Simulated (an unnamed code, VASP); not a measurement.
**PbO2 in VASP and in the unnamed code**

```
CELL_PARAMETERS angstrom
3.01308 -1.73816 -0.00618
3.01308 1.73816 -0.00618
-1.99829 0.00000 3.98123
ATOMIC_POSITIONS crystal
Pb 0.00000 0.00000 0.00000
O 0.75017 0.75017 0.25046
O 0.24983 0.24983 0.74954
```

Alike in both runs: task relaxation of cell and atoms; functional PBE; dispersion D3(BJ); k mesh 14 × 14 × 10; occupations gaussian, width 0.1 eV; no spin polarisation.

```csv
,VASP,unnamed code
version,VASP 6.6.1,unnamed code
potentials or method,"VASP PAW PBE potentials, release 64 (Pb_d, O)","scalar-relativistic, plane waves, PAW"
plane-wave cutoff (eV),600,420
valence electrons in the cell,26,26
```

The unnamed code gave:

```
gap on the k mesh at the Fermi level, each at its own relaxed structure (eV)  : none
relaxed volume (Å³/atom)                                                      : 13.84
relaxed length of the cell vector where the two differ most in proportion (Å) : 4.438
```

Estimate VASP's values.

gap on the k mesh at the Fermi level, each at its own relaxed structure (eV): none; relaxed volume (Å³/atom): 13.64; relaxed length of the cell vector where the two differ most in proportion (Å): 4.344.

A gap of «none» marks a metal or a gap that the smearing closes.

Neither program's run includes spin-orbit coupling.
